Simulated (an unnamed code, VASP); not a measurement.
SrO: VASP beside the unnamed code

INCAR

```
PREC = Accurate
ENCUT = 600
EDIFF = 1E-6
ISMEAR = 0
SIGMA = 0.01
LREAL = F
LASPH = T
NELM = 120
ALGO = Normal
ISIF = 2
LWAVE = F
LCHARG = F
GGA = PS
NBANDS = 15
GGA_COMPAT = F
```

Contents of KPOINTS:

```
regular mesh
0
Gamma
  6 6 6
```

File POSCAR:

```
SrO
1.0
   -0.0289900622      2.5579500636      2.5579500636
    2.5579500636     -0.0289900622      2.5579500636
    2.5579500636      2.5579500636     -0.0289900622
Sr O
1 1
Direct
    0.0000000000      0.0000000000      0.0000000000
    0.5000000000      0.5000000000      0.5000000000
```

Input for the unnamed code:

```yaml
crystal:
  lattice:
    - [-0.0289900622, 2.5579500636, 2.5579500636]
    - [2.5579500636, -0.0289900622, 2.5579500636]
    - [2.5579500636, 2.5579500636, -0.0289900622]
  atoms:
    - { symbol: Sr, position: [0.0, 0.0, 0.0] }
    - { symbol: O, position: [0.5, 0.5, 0.5] }
basis:
  ecutwfc: 600.0
kpoints:
  mp_grid: { grid: [6, 6, 6] }
  band_path:
    path:
      - [0.0, 0.0, 0.0]
      - [0.0, 0.0, 0.0]
      - [0.0, 0.0, 0.0]
      - [0.0, 0.0, 0.0]
      - [0.0, 0.0, 0.0]
      - [0.0, 0.0, 0.0]
      - [0.0, 0.0, 0.0]
      - [0.0, 0.0, 0.0]
      - [0.0, 0.0, 0.0]
      - [0.0, 0.0, 0.0]
      - [0.0, 0.0, 0.0]
      - [0.0, 0.0, 0.0]
      - [0.0, 0.0, 0.0]
      - [0.0, 0.0, 0.0]
      - [0.0, 0.0, 0.0]
      - [0.0, 0.0, 0.0]
      - [0.0, 0.0, 0.0]
      - [0.0, 0.0, 0.0]
      - [0.0, 0.0, 0.0]
      - [0.0, 0.0, 0.0]
      - [0.0, 0.0, 0.0]
      - [0.0, 0.0, 0.0]
      - [0.0, 0.0, 0.0]
      - [0.0, 0.0, 0.0]
      - [0.0, 0.0, 0.0]
      - [0.0, 0.0, 0.0]
      - [0.3, 0.3, 0.0]
      - [0.3166666667, 0.3166666667, 0.0]
      - [0.3333333333, 0.3333333333, 0.0]
      - [0.35, 0.35, 0.0]
      - [0.3666666667, 0.3666666667, 0.0]
      - [0.3833333333, 0.3833333333, 0.0]
      - [0.4, 0.4, 0.0]
      - [0.4166666667, 0.4166666667, 0.0]
      - [0.4333333333, 0.4333333333, 0.0]
      - [0.45, 0.45, 0.0]
      - [0.4666666667, 0.4666666667, 0.0]
      - [0.4833333333, 0.4833333333, 0.0]
      - [0.5, 0.5, 0.0]
      - [0.0, 0.3, 0.3]
      - [0.0, 0.3166666667, 0.3166666667]
      - [0.0, 0.3333333333, 0.3333333333]
      - [0.0, 0.35, 0.35]
      - [0.0, 0.3666666667, 0.3666666667]
      - [0.0, 0.3833333333, 0.3833333333]
      - [0.0, 0.4, 0.4]
      - [0.0, 0.4166666667, 0.4166666667]
      - [0.0, 0.4333333333, 0.4333333333]
      - [0.0, 0.45, 0.45]
      - [0.0, 0.4666666667, 0.4666666667]
      - [0.0, 0.4833333333, 0.4833333333]
      - [0.0, 0.5, 0.5]
      - [0.5, 0.5, 0.5]
      - [0.5, 0.5, 0.5]
      - [0.5, 0.5, 0.5]
      - [0.5, 0.5, 0.5]
      - [0.5, 0.5, 0.5]
      - [0.5, 0.5, 0.5]
      - [0.5, 0.5, 0.5]
      - [0.5, 0.5, 0.5]
      - [0.5, 0.5, 0.5]
      - [0.5, 0.5, 0.5]
      - [0.5, 0.5, 0.5]
      - [0.5, 0.5, 0.5]
      - [0.5, 0.5, 0.5]
      - [0.0, 0.0, 0.5]
      - [0.0, 0.0, 0.5]
      - [0.0, 0.0, 0.5]
      - [0.0, 0.0, 0.5]
      - [0.0, 0.0, 0.5]
      - [0.0, 0.0, 0.5]
      - [0.0, 0.0, 0.5]
      - [0.0, 0.0, 0.5]
      - [0.0, 0.0, 0.5]
      - [0.0, 0.0, 0.5]
      - [0.0, 0.0, 0.5]
      - [0.0, 0.0, 0.5]
      - [0.0, 0.0, 0.5]
      - [0.5, 0.5, 0.5]
      - [0.5, 0.5, 0.5]
      - [0.5, 0.5, 0.5]
      - [0.5, 0.5, 0.5]
      - [0.5, 0.5, 0.5]
      - [0.5, 0.5, 0.5]
      - [0.5, 0.5, 0.5]
      - [0.5, 0.5, 0.5]
      - [0.5, 0.5, 0.5]
      - [0.5, 0.5, 0.5]
      - [0.5, 0.5, 0.5]
      - [0.5, 0.5, 0.5]
      - [0.5, 0.5, 0.5]
      - [0.0, 0.0, 0.5]
      - [0.0, 0.0, 0.5]
      - [0.0, 0.0, 0.5]
      - [0.0, 0.0, 0.5]
      - [0.0, 0.0, 0.5]
      - [0.0, 0.0, 0.5]
      - [0.0, 0.0, 0.5]
      - [0.0, 0.0, 0.5]
      - [0.0, 0.0, 0.5]
      - [0.0, 0.0, 0.5]
      - [0.0, 0.0, 0.5]
      - [0.0, 0.0, 0.5]
      - [0.0, 0.0, 0.5]
    npoints: 1
hamiltonian:
  xc: pbesol
  pseudopotentials: { kind: paw, paw: { folder: soft_1 } }
scf:
  occupations: { method: fixed }
  n_extra_bands: 5
output:
  eigenvalues: true
```

Alike in both runs: task single point; functional PBEsol; k mesh 6 × 6 × 6; no spin polarisation.

|  | VASP | unnamed code |
| --- | --- | --- |
| version | VASP 6.6.1 | unnamed code |
| potentials or method | VASP PAW PBE potentials, release 64 (Sr_sv, O) | scalar-relativistic, plane waves, PAW |
| plane-wave cutoff (eV) | 600 | 600 |
| occupations | gaussian, width 0.01 eV | fixed |
| valence electrons in the cell | 16 | 16 |

VASP gave:

* gap on the k mesh at the Fermi level (eV): 3.13
* least direct gap on the mesh (eV): 3.23

Q: Estimate the unnamed code's values.

A: gap on the k mesh at the Fermi level (eV): 3.18; least direct gap on the mesh (eV): 3.27.

VASP's potentials were made for PBE, not for PBEsol, and the unnamed code warns of the same on its side.

How long it took:

- unnamed code: 1.2 s of wall time on 3 threads of an Intel Xeon at 2.3 GHz, started by `dft run input.yaml --threads 3 --pin off --max-ram 6144MiB --backend cpu --events-out ev --progress --plain --runs-dir out`.

Each time is that of a single run on a host shared with other jobs, which can slow it. A time includes anything else that the run computed. The unnamed code was a development build. These times show the scale of the cost.
